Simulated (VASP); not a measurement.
# Pd4Pt (I4/mmm) in VASP: further runs

Runs on Pd4Pt. Level: PBE. Tasks: single point, relaxation of cell and atoms.

All numbers are computed with VASP 6.6.1; they aren't measurements. Logs are shortened: lines on timing, memory, paths and dates and some standing lists are left out, and cuts for length are marked.

## 1. The cell of the first run

Symmetry: I4/mmm, No. 139, tetragonal system. The conventional cell has a = 6.464 Å, b = 6.464 Å, c = 3.935 Å, α = 90.00°, β = 90.00°, γ = 90.00°. Pd (site symmetry m2m) has 7 Pd at 2.66 to 2.74 Å and 4 Pt at 2.72 to 3.50 Å within 3.6 Å. Pt (site symmetry 4/mmm) has 16 Pd at 2.72 to 3.50 Å within 3.6 Å.

The cell was generated, and may not be a known phase.

## 2. Single point, PBE, collinear spin

Contents of INCAR:

```
SYSTEM = Pd4Pt
PREC = Accurate
ENCUT = 520
EDIFF = 1E-6
ISMEAR = 0
SIGMA = 0.1
LREAL = .False.
LASPH = .True.
NELM = 150
ALGO = Normal
ISIF = 2
LWAVE = .False.
LCHARG = .False.
ISPIN = 2
MAGMOM = 1 1 1 1 0
LORBIT = 11
LMAXMIX = 4
GGA = PE
NBANDS = 37
```

Contents of KPOINTS:

```
regular mesh
0
Gamma
  6 6 6
  0 0 0
```

Contents of POSCAR:

```
Pd4Pt
1.0
   -3.2320293030      3.2320293030      1.9675720844
    3.2320293030     -3.2320293030      1.9675720844
    3.2320293030      3.2320293030     -1.9675720844
Pd Pt
4 1
Direct
    0.0000000000      0.2914230846      0.2914230846
    0.0000000000      0.7085769154      0.7085769154
    0.2914230846      0.0000000000      0.2914230846
    0.7085769154      0.0000000000      0.7085769154
    0.5000000000      0.5000000000      0.0000000000
```

Potentials or basis: VASP PAW PBE potentials, release 64 (Pd, Pt).

Command:

```console
> cat potpaw_PBE.64/Pd/POTCAR potpaw_PBE.64/Pt/POTCAR > POTCAR
> mpirun -np 1 vasp_std > vasp.out
```

OUTCAR:

```text
SYSTEM = Pd4Pt
   PREC = Accurate
   ENCUT = 520
   EDIFF = 1E-6
   ISMEAR = 0
   LREAL = .False.
   LASPH = .True.
   NELM = 150
   ISIF = 2
   ISPIN = 2
   LORBIT = 11
   GGA = PE

 ion  position               nearest neighbor table
   1  0.000  0.291  0.291-   3 2.66   4 2.66   2 2.70   5 2.72   5 2.72   3 2.74   3 2.74   4 2.74
                             4 2.74
   2  0.000  0.709  0.709-   3 2.66   4 2.66   1 2.70   5 2.72   5 2.72   4 2.74   4 2.74   3 2.74
                             3 2.74
   3  0.291  0.000  0.291-   1 2.66   2 2.66   4 2.70   5 2.72   5 2.72   1 2.74   1 2.74   2 2.74
                             2 2.74
   4  0.709  0.000  0.709-   1 2.66   2 2.66   3 2.70   5 2.72   5 2.72   2 2.74   2 2.74   1 2.74
                             1 2.74
   5  0.500  0.500  0.000-   3 2.72   1 2.72   2 2.72   4 2.72   3 2.72   1 2.72   2 2.72   4 2.72

  LATTYP: Found a body centered tetragonal cell.
 ALAT       =     6.4640586060
 C/A-ratio  =     0.6087729720

  Lattice vectors:

 A1 = (  -3.2320293030,   3.2320293030,   1.9675720844)
 A2 = (   3.2320293030,  -3.2320293030,   1.9675720844)
 A3 = (   3.2320293030,   3.2320293030,  -1.9675720844)

Analysis of symmetry for initial positions (statically):
=====================================================================
 Subroutine PRICEL returns:
 Original cell was already a primitive cell.

 Routine SETGRP: Setting up the symmetry group for a
 body centered tetragonal supercell.

 Subroutine GETGRP returns: Found 16 space group operations
 (whereof 16 operations were pure point group operations)
 out of a pool of 16 trial point group operations.

The static configuration has the point symmetry D_4h.

Analysis of symmetry for dynamics (positions and initial velocities):
=====================================================================
 Subroutine PRICEL returns:
 Original cell was already a primitive cell.

 Routine SETGRP: Setting up the symmetry group for a
 body centered tetragonal supercell.

 Subroutine GETGRP returns: Found 16 space group operations
 (whereof 16 operations were pure point group operations)
 out of a pool of 16 trial point group operations.

The dynamic configuration has the point symmetry D_4h.

Analysis of structural, dynamic, and magnetic symmetry:
=====================================================================
 Subroutine PRICEL returns:
 Original cell was already a primitive cell.

 Routine SETGRP: Setting up the symmetry group for a
 body centered tetragonal supercell.

 Subroutine GETGRP returns: Found 16 space group operations
 (whereof 16 operations were pure point group operations)
 out of a pool of 16 trial point group operations.

The overall configuration has the point symmetry D_4h.

 Subroutine INISYM returns: Found 16 space group operations
 (whereof 16 operations are pure point group operations),
 and found     1 'primitive' translations

----------------------------------------------------------------------------------------

                                     Primitive cell

  volume of cell :      82.2131

  direct lattice vectors                    reciprocal lattice vectors
    -3.232029303  3.232029303  1.967572084     0.000000000  0.154701568  0.254120296
     3.232029303 -3.232029303  1.967572084     0.154701568  0.000000000  0.254120296
     3.232029303  3.232029303 -1.967572084     0.154701568  0.154701568  0.000000000

  length of vectors
     4.976280412  4.976280412  4.976280412     0.297505798  0.297505798  0.218781055

  position of ions in fractional coordinates (direct lattice)
     0.000000000  0.291423085  0.291423085
     0.000000000  0.708576915  0.708576915
     0.291423085  0.000000000  0.291423085
     0.708576915  0.000000000  0.708576915
     0.500000000  0.500000000  0.000000000

  ion indices of the primitive-cell ions
   primitive index   ion index
                 1           1
                 2           2
                 3           3
                 4           4
                 5           5

[... 25 lines left out ...]

 Following reciprocal coordinates:
            Coordinates               Weight
  0.000000  0.000000  0.000000      1.000000
  0.166667  0.000000  0.000000      8.000000
  0.333333 -0.000000  0.000000      8.000000
  0.500000  0.000000  0.000000      4.000000
  0.166667  0.166667  0.000000      8.000000
  0.333333  0.166667  0.000000     16.000000
[... 16 lines left out ...]
 -0.333333 -0.333333  0.166667      8.000000
 -0.166667 -0.333333  0.166667      8.000000
 [... further k-points ...]
   k-points           NKPTS =     30   k-points in BZ     NKDIM =     30   number of bands    NBANDS=     37
   number of dos      NEDOS =    301   number of ions     NIONS =      5
   total plane-waves  NPLWV =  64000
   dimension x,y,z NGX =    40 NGY =   40 NGZ =   40
   dimension x,y,z NGXF=    80 NGYF=   80 NGZF=   80
   ions per type =               4   1
   NGX,Y,Z   is equivalent  to a cutoff of  13.36, 13.36, 13.36 a.u.
   NGXF,Y,Z  is equivalent  to a cutoff of  26.73, 26.73, 26.73 a.u.
 SYSTEM =  Pd4Pt
   PREC   = accura    normal or accurate (medium, high low for compatibility)
   ISTART =      0    job   : 0-new  1-cont  2-samecut
   ICHARG =      2    charge: 1-file 2-atom 10-const
   ISPIN  =      2    spin polarized calculation?
   LNONCOLLINEAR =      F non collinear calculations
   LSORBIT =      F    spin-orbit coupling
   LASPH  =      T    aspherical Exc in radial PAW
   ENCUT  =  520.0 eV  38.22 Ry    6.18 a.u.   9.25  9.25  9.25*2*pi/ulx,y,z
   NELM   =    150;   NELMIN=  2; NELMDL= -5     # of ELM steps
   EDIFF  = 0.1E-05   stopping-criterion for ELM
   LREAL  =      F    real-space projection
   EDIFFG = 0.1E-04   stopping-criterion for IOM
   NSW    =      0    number of steps for IOM
   IBRION =     -1    ionic relax: 0-MD 1-quasi-New 2-CG
   NFREE  =      0    steps in history (QN), initial steepest desc. (CG)
   ISIF   =      2    stress and relaxation
   ISYM   =      2    0-nonsym 1-usesym 2-fastsym
   POTIM  = 0.5000    time-step for ionic-motion
   TEBEG  =    0.0;   TEEND  =   0.0 temperature during run
   PSTRESS=    0.0 pullay stress
   NELECT =      50.0000    total number of electrons
   NUPDOWN=      -1.0000    fix difference up-down
   EMIN   =  10.00;   EMAX   =-10.00  energy-range for DOS
   EFERMI =   0.00;   METHOD = LEGACY
   ISMEAR =     0;   SIGMA  =   0.10  broadening in eV -4-tet -1-fermi 0-gaus
   EFERMI_NEDOS =   21; number of points for ismear=-14 and -15
   IALGO  =     38    algorithm
   IMIX   =      4    mixing-type and parameters
     AMIX     =   0.40;   BMIX     =  1.00
     AMIX_MAG =   1.60;   BMIX_MAG =  1.00
  volume/ion in A,a.u.               =      16.44       110.96
  Fermi-wavevector in a.u.,A,eV,Ry     =   1.387025  2.621098 26.175426  1.923840
  Thomas-Fermi vector in A             =   2.511286
   LORBIT       =     11    0 simple, 1 ext, 2 COOP (PROOUT), +10 PAW based schemes
   GGA     = PE    functional components
   LHFCALC =     F    Hartree Fock is set to
   AEXX    =    0.0000 exact exchange contribution
   IVDW    =     0    specifies the selected vdW correction
   LEPSILON=     F    determine dielectric tensor
   LRPA    =     F    only Hartree local field effects (RPA)
 spin polarized calculation
 Gauss-broadening in eV      SIGMA  =   0.10
  energy-cutoff  :      520.00
  volume of cell :       82.21
 maximum number of plane-waves:      2232
 NGX is ok and might be reduce to    40

 number of electron      50.0000002 magnetization       0.0239420

 Free energy of the ion-electron system (eV)
  ---------------------------------------------------
  ext. energy  EPLUGINS =         0.00000000
  ---------------------------------------------------
  free energy    TOTEN  =       -25.72195736 eV

  energy without entropy =      -25.67026293  energy(sigma->0) =      -25.69611014

 E-fermi :   8.4809     XC(G=0): -12.5516

 val. band max:        8.4798829257   @ k =   0.5000   0.3333   0.0000
 cond. band min:       8.4835160899   @ k =   0.5000   0.3333   0.0000
 fundamental gap:      0.0036331642
 Fermi energy:         8.4808676091

 spin component 1

 k-point     1 :       0.0000    0.0000    0.0000
  band No.  band energies     occupation
      1       1.2764      1.00000
      2       3.3185      1.00000
      3       4.3055      1.00000
      4       4.3512      1.00000
      5       4.3512      1.00000
      6       4.5256      1.00000
[... 949 lines left out ...]
     36      22.1340      0.00000
     37      23.7287      0.00000

 [... further k-points ...]

 spin component 2

 k-point     1 :       0.0000    0.0000    0.0000
  band No.  band energies     occupation
      1       1.2770      1.00000
      2       3.3201      1.00000
      3       4.3084      1.00000
      4       4.3545      1.00000
      5       4.3545      1.00000
      6       4.5282      1.00000
[... 949 lines left out ...]
     36      22.1352      0.00000
     37      23.7295      0.00000

 [... further k-points ...]

------------------------ aborting loop because EDIFF is reached ----------------------------------------

  FORCE on cell =-STRESS in cart. coord.  units (eV):
  Direction    XX          YY          ZZ          XY          YZ          ZX
  --------------------------------------------------------------------------------------
  -------------------------------------------------------------------------------------
  Total       -0.2266410     -0.2266410     -0.2695262      0.0000000      0.0000000      0.0000000
  in kB       -4.4168012     -4.4168012     -5.2525509      0.0000000      0.0000000      0.0000000
  external PRESSURE =      -4.6953844 kB  Pullay stress =       0.0000000 kB

 VOLUME and BASIS-vectors are now :
 -----------------------------------------------------------------------------
  energy-cutoff  :      520.00
  volume of cell :       82.21
      direct lattice vectors                 reciprocal lattice vectors
    -3.232029303  3.232029303  1.967572084     0.000000000  0.154701568  0.254120296
     3.232029303 -3.232029303  1.967572084     0.154701568  0.000000000  0.254120296
     3.232029303  3.232029303 -1.967572084     0.154701568  0.154701568  0.000000000

 POSITION                                       TOTAL-FORCE (eV/Angst)
 -----------------------------------------------------------------------------------
      1.88378      0.00000      0.00000        -0.056424      0.000000      0.000000
      4.58028      0.00000      0.00000         0.056424      0.000000      0.000000
      0.00000      1.88378      0.00000        -0.000000     -0.056424      0.000000
      0.00000      4.58028      0.00000        -0.000000      0.056424      0.000000
      0.00000      0.00000      1.96757         0.000000      0.000000      0.000000
 -----------------------------------------------------------------------------------
    total drift:                               -0.000000     -0.000000      0.000000

  FREE ENERGIE OF THE ION-ELECTRON SYSTEM (eV)
  ---------------------------------------------------
  free  energy   TOTEN  =       -25.7219573594 eV

  energy  without entropy=      -25.6702629282  energy(sigma->0) =      -25.69611014

 total charge

# of ion       s       p       d       tot
------------------------------------------
    1        0.477   0.432   8.470   9.378
    2        0.477   0.432   8.470   9.378
    3        0.477   0.432   8.470   9.378
    4        0.477   0.432   8.470   9.378
    5        0.638   0.408   8.046   9.092
--------------------------------------------------
tot          2.547   2.135  41.924  46.606

 magnetization (x)

# of ion       s       p       d       tot
------------------------------------------
    1        0.000  -0.000   0.004   0.004
    2        0.000  -0.000   0.004   0.004
    3        0.000  -0.000   0.004   0.004
    4        0.000  -0.000   0.004   0.004
    5        0.000  -0.000   0.003   0.003
--------------------------------------------------
tot          0.000  -0.000   0.021   0.021
```

It took 1.8 min on 1 thread of Intel Xeon 6975P-C (Granite Rapids), shared host; peak memory 0.36 GiB.

Results:

```yaml
Free_energy: -25.7220 eV
Pressure: -0.5 GPa
Largest_force: 0.056 eV/Å
Band_gap_on_the_k_mesh: zero (filled and empty bands overlap)
Net_moment: 0.02 μB per cell
Valence_electrons_inside_the_program's_atomic_spheres: Pd 9.38; Pt 9.09
```

Forces on the atoms (eV/Å):
```
Pd  -0.056  0.000  0.000
Pd   0.056  0.000  0.000
Pd   0.000 -0.056  0.000
Pd   0.000  0.056  0.000
Pt   0.000  0.000  0.000
```

Stress tensor (GPa, compression positive):
```
-0.44  0.00  0.00
 0.00 -0.44  0.00
 0.00  0.00 -0.53
```

Levels at points of the mesh, in eV from the Fermi level:
Spin up:
| k point | band 21 | band 22 | band 23 | band 24 | band 25 | band 26 | band 27 | band 28 | band 29 | band 30 |
| --- | --- | --- | --- | --- | --- | --- | --- | --- | --- | --- |
| (0.00, 0.00, 0.00) | -1.24 | -0.82 | -0.15 | 0.01 | 0.42 | 0.42 | 1.44 | 4.03 | 5.08 | 5.08 |
| (0.50, 0.00, 0.00) | -1.00 | -0.91 | -0.84 | -0.54 | -0.10 | 0.04 | 0.71 | 1.40 | 3.00 | 4.86 |
| (0.50, 0.50, 0.00) | -0.63 | -0.57 | -0.45 | -0.32 | -0.22 | 0.14 | 0.65 | 4.39 | 5.44 | 6.21 |
| (0.50, 0.50, 0.50) | -0.67 | -0.50 | -0.22 | 0.06 | 0.31 | 0.31 | 0.42 | 0.42 | 0.45 | 3.51 |
Spin down:
| k point | band 21 | band 22 | band 23 | band 24 | band 25 | band 26 | band 27 | band 28 | band 29 | band 30 |
| --- | --- | --- | --- | --- | --- | --- | --- | --- | --- | --- |
| (0.00, 0.00, 0.00) | -1.24 | -0.81 | -0.15 | 0.01 | 0.43 | 0.43 | 1.45 | 4.03 | 5.08 | 5.08 |
| (0.50, 0.00, 0.00) | -1.00 | -0.90 | -0.83 | -0.54 | -0.09 | 0.04 | 0.72 | 1.40 | 3.00 | 4.86 |
| (0.50, 0.50, 0.00) | -0.62 | -0.57 | -0.44 | -0.31 | -0.22 | 0.14 | 0.65 | 4.39 | 5.45 | 6.21 |
| (0.50, 0.50, 0.50) | -0.67 | -0.50 | -0.21 | 0.06 | 0.31 | 0.31 | 0.42 | 0.42 | 0.46 | 3.51 |

Caveat: spin-orbit coupling is left out, which moves the levels of the heavy elements.

## 3. Relaxation of cell and atoms, PBE

This run uses another cell than the first one, of 17.66 Å³/atom.

Contents of INCAR:

```
PREC = Accurate ; ENCUT = 600
EDIFF = 1E-6 ; ISMEAR = 0
SIGMA = 0.2 ; LREAL = False
LASPH = True ; NELM = 80
ALGO = Normal ; ISIF = 3
LWAVE = False ; LCHARG = False
GGA = PE ; IBRION = 2
NSW = 36 ; EDIFFG = -0.08
```

Contents of KPOINTS:

```
Automatic mesh
0
Gamma
  4 4 4
```

Contents of POSCAR:

```
Pd4Pt
1.0
   -3.0171275900      3.0171275900      2.4245410100
    3.0171275900     -3.0171275900      2.4245410100
    3.0171275900      3.0171275900     -2.4245410100
Pd Pt
4 1
Direct
    0.0000000000      0.2376094200      0.2376094200
    0.0000000000      0.7623905800      0.7623905800
    0.2376094200      0.0000000000      0.2376094200
    0.7623905800      0.0000000000      0.7623905800
    0.5000000000      0.5000000000      0.0000000000
```

Potentials or basis: VASP PAW PBE potentials, release 64 (Pd, Pt).

Command:

```console
> cat potpaw_PBE.64/Pd/POTCAR potpaw_PBE.64/Pt/POTCAR > POTCAR
> mpirun -np 1 vasp_std > vasp.out
```

It took 12 min on 1 thread of AMD EPYC 7R43 (Zen 3), shared host; peak memory 0.2 GiB.

Results (log left out):

* Free energy: -25.8012 eV
* Relaxed volume: 16.39 Å³/atom
* Relaxed cell: a = 4.966 Å, b = 4.966 Å, c = 4.966 Å, α = 99.09°, β = 99.09°, γ = 133.17°
* Space group after relaxing (to 0.1 Å): I4/mmm (No. 139)
* Energy gained by relaxing: 1980.1 meV/atom
* Ionic steps: 18
* Pressure after relaxing: 0.2 GPa
* Band gap on the k mesh: zero (bands 25 and 26 overlap by 0.43 eV)

Forces in eV/Å, atoms in the order of the input:
```
Pd  -0.003  0.000  0.000
Pd   0.003  0.000  0.000
Pd   0.000 -0.003  0.000
Pd   0.000  0.003  0.000
Pt   0.000  0.000  0.000
```

Stress tensor (GPa, compression positive):
```
 0.29  0.00  0.00
 0.00  0.29  0.00
 0.00  0.00 -0.04
```

Step by step:
```csv
step,energy change (eV),largest force (eV/Å),pressure (GPa),volume (Å³)
1,0.0000,16.7435,45.16,88.28
2,0.3816,7.0347,1.72,161.87
3,-2.0052,3.2785,-6.46,148.07
4,-3.1239,2.0174,-10.62,139.74
5,-6.7108,0.6756,-19.79,112.70
6,-8.1856,0.5606,-16.81,100.16
7,-8.1072,2.5369,-8.44,94.14
8,-8.2759,1.0985,-14.58,97.89
9,-8.2788,1.3060,-13.71,97.20
10,-9.6618,0.5218,2.74,80.51
11,-9.6642,0.4565,3.86,79.96
12,-9.7931,0.6050,0.83,81.21
13,-9.7936,0.6700,0.66,81.29
14,-9.8642,0.2417,-1.24,82.33
15,-9.8819,0.0985,-2.51,83.31
16,-9.8855,0.2720,2.68,80.87
17,-9.8967,0.1877,0.15,81.99
18,-9.9005,0.0027,0.18,81.96
```

Final structure:
```yaml
crystal:
  lattice:
    - [-3.22212, 3.22212, 1.97350]
    - [3.22212, -3.22212, 1.97350]
    - [3.22212, 3.22212, -1.97350]
  atoms:
    - { symbol: Pd, position: [0.00000, 0.29141, 0.29141] }
    - { symbol: Pd, position: [0.00000, 0.70859, 0.70859] }
    - { symbol: Pd, position: [0.29141, 0.00000, 0.29141] }
    - { symbol: Pd, position: [0.70859, 0.00000, 0.70859] }
    - { symbol: Pt, position: [0.50000, 0.50000, 0.00000] }
```

Levels at points of the mesh, in eV from the Fermi level:
| k point | band 23 | band 24 | band 25 | band 26 | band 27 | band 28 |
| --- | --- | --- | --- | --- | --- | --- |
| (0.00, 0.00, 0.00) | -0.17 | 0.00 | 0.40 | 0.40 | 1.46 | 4.04 |
| (0.50, 0.00, 0.00) | -0.84 | -0.57 | -0.11 | 0.01 | 0.69 | 1.37 |
| (0.50, 0.50, 0.00) | -0.45 | -0.35 | -0.25 | 0.12 | 0.62 | 4.41 |
| (0.50, 0.50, 0.50) | -0.24 | 0.04 | 0.29 | 0.29 | 0.42 | 0.42 |

Caveat: the k points lie up to 0.47 Å⁻¹ apart in the final cell; spin-orbit coupling is left out, which moves the levels of the heavy elements.

The gap in the log of VASP goes by the Fermi energy; the results here count the filled bands.